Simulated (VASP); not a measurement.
Write the native input for VASP 6.6.1 that does the following.

| Item | Value |
| --- | --- |
| Task | single point |
| Functional | PBE |
| Potentials or basis | VASP PAW PBE potentials, release 64 (In_d, Ga_d, O) |
| Cutoff | 600 eV |
| k mesh | 14 × 14 × 8 |
| Occupations | gaussian, width 0.1 eV |
| Spin | no spin polarisation |
| Dipole correction | no |
| Further INCAR settings | ALGO = Normal; EDIFF = 1e-06; NBANDS = 30 |

The structure of InGa2O lies in POSCAR:

```
InGa2O
1.0
    3.0362290486      0.0000000000      0.0000000000
    0.0000000000      3.0362290486      0.0000000000
    0.0000000000      0.0000000000      8.4314235176
In Ga O
1 2 1
Direct
    0.0000000000      0.0000000000      0.0000000000
    0.5000000000      0.0000000000      0.3333380788
    0.0000000000      0.5000000000      0.6666619212
    0.5000000000      0.5000000000      0.5000000000
```

The cell was generated, and may not be a known phase.

One way to write it, as run:

INCAR

```
PREC = Accurate ; ENCUT = 600
EDIFF = 1E-6 ; ISMEAR = 0
SIGMA = 0.1 ; LREAL = F
LASPH = T ; NELM = 120
ALGO = Normal ; ISIF = 2
LWAVE = F ; LCHARG = F
GGA = PE ; NBANDS = 30
GGA_COMPAT = F
```

KPOINTS

```
regular mesh
0
Gamma
  14 14 8
```

Potentials or basis: VASP PAW PBE potentials, release 64 (In_d, Ga_d, O).

Run with:

```console
$ cat potpaw_PBE.64/In_d/POTCAR potpaw_PBE.64/Ga_d/POTCAR potpaw_PBE.64/O/POTCAR > POTCAR
$ mpirun -np 1 vasp_std > vasp.out
```

Results of the run:

```
Pressure               : 0.1 GPa
Largest force          : 0.059 eV/Å
Band gap on the k mesh : zero (an odd number of electrons rules out a gap without spin polarisation)
```

Caveat: spin-orbit coupling is left out, which moves the levels of the heavy elements.

Wall time 9.6 min on 1 thread of Oxide Virtual Turin-like Processor (shared host), peak memory 0.53 GiB.
